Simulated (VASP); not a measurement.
A run of VASP 6.6.1 is set up as follows.

Contents of INCAR:

```
PREC = Accurate
ENCUT = 520
EDIFF = 1E-8
ISMEAR = -1
SIGMA = 0.03
LREAL = False
LASPH = True
NELM = 80
ALGO = Normal
ISIF = 2
LWAVE = False
LCHARG = False
LEFG = True
NBANDS = 12
```

The input KPOINTS:

```
Automatic mesh
0
Gamma
  16 16 16
```

Contents of POSCAR:

```
Zr
1.0
   -1.8462000000      1.8100000000      1.8100000000
    1.8100000000     -1.8462000000      1.8100000000
    1.8100000000      1.8100000000     -1.8462000000
Zr
1
Direct
    0.0000000000      0.0000000000      0.0000000000
```

Potentials or basis: VASP PAW LDA potentials, release 64 (Zr_sv).

Launch:

```console
$ cat potpaw_LDA.64/Zr_sv/POTCAR > POTCAR
$ mpirun -np 1 vasp_std > vasp.out
```

Q: Estimate the pressure.

A: -9.4 GPa.

Q: Predict the band gap on the k mesh.

A: Zero (bands 6 and 7 overlap by 1.71 eV).

Stress tensor (GPa, compression positive):
```
-9.44  0.38  0.38
 0.38 -9.44  0.38
 0.38  0.38 -9.44
```

Caveat: the cell differs from its parent crystal (equal xy, yz and zx shear strains of -2 %); the cell stands under tension; without QUAD_EFG the Cq values of the log hold for a quadrupole moment of 1 mb, not for the nuclei.

Run time: the VASP run behind this took 29 s of wall time on one MPI rank of Intel Xeon 6975P-C (Granite Rapids). The host was shared with other jobs.
